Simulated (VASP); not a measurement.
**Li3TaO4: single point with PBEsol**

The system is Li3TaO4.

```
Li Ta O
1.0
    -2.04226    2.04226    4.25296
     2.04226   -2.04226    4.25296
     2.04226    2.04226   -4.25296
Li Ta O
3 1 4
Cartesian
  0.0000 0.0000 4.5337
  2.0423 0.0000 2.1375
  0.0000 2.0423 2.1375
  0.0000 0.0000 -0.0273
  2.0423 0.0000 -0.0223
  0.0000 0.0000 6.5406
  0.0000 2.0423 -0.0223
  0.0000 0.0000 1.8718
```

This cell differs from its parent crystal: atoms displaced along a vibrational mode, then relaxed in part.

| Quantity | Value |
| --- | --- |
| Program | VASP 6.6.1 |
| Task | single point |
| Functional | PBEsol |
| Potentials or basis | VASP PAW PBE potentials, release 64 (Li_sv, Ta_pv, O) |
| Cutoff | 520 eV |
| k mesh | 10 × 10 × 10 |
| Occupations | gaussian, width 0.05 eV |
| Spin | no spin polarisation |

```
Largest force          : 0.165 eV/Å
Band gap on the k mesh : 1.61 eV (least direct gap 1.67 eV)
```

Forces on the atoms (eV/Å):
```
Li   0.000  0.000 -0.007
Li   0.000  0.000  0.000
Li   0.000  0.000  0.000
Ta   0.000  0.000 -0.045
O    0.000  0.000  0.002
O    0.000  0.000 -0.117
O    0.000  0.000  0.002
O    0.000  0.000  0.165
```

Levels at points of the mesh, in eV from the valence-band top:
```
           k point  band 20  band 21  band 22  band 23  band 24  band 25
(0.00, 0.00, 0.00)    -0.18    -0.18    -0.06     1.61     4.25     4.25
(0.50, 0.00, 0.00)    -1.12    -0.50    -0.21     4.04     4.22     5.44
(0.50, 0.50, 0.00)    -0.54    -0.12    -0.01     5.51     5.53     5.67
(0.50, 0.50, 0.50)    -1.62    -1.62    -0.45     1.67     3.88     3.88
```

It took 4.6 min on 1 thread of Intel(R) Xeon(R) Platinum 8375C CPU @ 2.90GHz (Ice Lake) (shared host), peak memory 0.36 GiB.

Caveat: the cell differs from its parent crystal (atoms displaced along a vibrational mode, then relaxed in part); the PAW data sets were made with another functional, which shifts forces and pressure a little; spin-orbit coupling is left out, which moves the levels of the heavy elements. A k mesh can miss the band edges.
